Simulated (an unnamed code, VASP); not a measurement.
TaN: VASP beside the unnamed code

The input INCAR:

```
PREC = Accurate
ENCUT = 520
EDIFF = 1E-6
ISMEAR = 0
SIGMA = 0.15
LREAL = False
LASPH = True
NELM = 100
ALGO = Normal
ISIF = 2
LWAVE = False
LCHARG = False
GGA = PE
NBANDS = 15
```

KPOINTS

```
regular mesh
0
Gamma
  18 18 18
```

POSCAR

```
TaN
1.0
    0.0000000000      2.1565528357      2.3112310993
    2.1565528357      0.0000000000      2.3112310993
    2.1565528357      2.1565528357      0.0000000000
Ta N
1 1
Direct
    0.5000000000      0.5000000000      0.5000000000
    0.0000000000      0.0000000000      0.0000000000
```

Input for the unnamed code:

```yaml
crystal:
  lattice:
    - [0.0, 2.1565528357, 2.3112310993]
    - [2.1565528357, 0.0, 2.3112310993]
    - [2.1565528357, 2.1565528357, 0.0]
  atoms:
    - { symbol: Ta, position: [0.5, 0.5, 0.5] }
    - { symbol: "N", position: [0.0, 0.0, 0.0] }
basis:
  ecutwfc: 520.0
kpoints:
  mp_grid: { grid: [18, 18, 18] }
hamiltonian:
  xc: pbe
  pseudopotentials: { kind: paw, paw: { folder: soft_1 } }
scf:
  occupations: { method: gaussian, width: 0.15 }
output:
  forces: true
  stress: true
  eigenvalues: true
```

Change from the starting cell: mode 4 frozen in at +0.000 Å, strain +e along z and -e/2 along x and y +0.0467.

Alike in both runs: task single point; functional PBE; k mesh 18 × 18 × 18; occupations gaussian, width 0.15 eV; no spin polarisation.

|  | VASP | unnamed code |
| --- | --- | --- |
| version | VASP 6.6.1 | unnamed code |
| potentials or method | VASP PAW PBE potentials, release 64 (Ta_pv, N) | scalar-relativistic, plane waves, PAW |
| plane-wave cutoff (eV) | 520 | 520 |
| valence electrons in the cell | 16 | 18 |

VASP gave:

* gap on the k mesh at the Fermi level (eV): none
* pressure (GPa): 5.5
* traceless stress, the component that is largest in VASP (GPa): -19.51

Q: What did the unnamed code give for the same quantities?

A: gap on the k mesh at the Fermi level (eV): none; pressure (GPa): 4.5; traceless stress, the component that is largest in VASP (GPa): -19.29.

A gap of «none» marks a metal or a gap that the smearing closes. The functional is the same, so the differences come from potentials, cutoffs and numerics. VASP's potentials hold 16 valence electrons a cell and the unnamed code's 18, so a difference there can come from the potentials and not from the codes.

Spin-orbit coupling is off throughout.

How long it took:

|  | VASP | unnamed code |
| --- | --- | --- |
| wall time | not given | 9.3 s |
| run on | 1 core | 1 thread |
| processor | Intel Xeon 8259CL | Intel Xeon Platinum 8259CL (Skylake/Cascade Lake) |
| launch command | `mpirun -np 1 vasp_std > vasp.out` | `dft run input.yaml --threads 1 --pin off --max-ram 2048MiB --backend cpu --events-out ev --progress --plain --runs-dir out` |

Each time is that of a single run on a shared host, so it is rough. A run may also have computed things that aren't shown. The unnamed code was a development build. These times show the scale of the cost.
